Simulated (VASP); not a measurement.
Here is a VASP 6.6.1 calculation.

INCAR

```
PREC = Accurate
ENCUT = 520
EDIFF = 1E-6
ISMEAR = 0
SIGMA = 0.05
LREAL = F
LASPH = T
NELM = 60
ALGO = Normal
ISIF = 2
LWAVE = F
LCHARG = F
GGA = PE
NBANDS = 15
```

Contents of KPOINTS:

```
Automatic mesh
0
Gamma
  14 14 14
```

Contents of POSCAR:

```
NiO
1.0
    1.4606491166      0.8433061606      2.3852168942
   -1.4606491166      0.8433061606      2.3852168942
    0.0000000000     -1.6866123213      2.3852168942
Ni O
1 1
Direct
    1.0000000000      0.0000000000      0.0000000000
    0.5000000000      0.5000000000      0.5000000000
```

Potentials or basis: VASP PAW PBE potentials, release 64 (Ni, O).

Launch:

```sh
$ cat potpaw_PBE.64/Ni/POTCAR potpaw_PBE.64/O/POTCAR > POTCAR
$ mpirun -np 1 vasp_std > vasp.out
```

(1) What does it give for the band gap on the k mesh?

(2) Estimate the pressure.

## Answers

(1) zero (band 8 reaches 9.71 eV, above the bottom of band 9 at 6.75 eV).

(2) 4.5 GPa.

Caveat: the run has no spin polarisation; semilocal functionals often make such compounds metallic where correlation or magnetic order opens a gap, which also shifts bond lengths.

Run time: the PBE single point behind this (2 atoms in its input) took 24 s of wall time on one MPI rank of AMD EPYC 7R43 (Zen 3). The host was shared with other jobs.
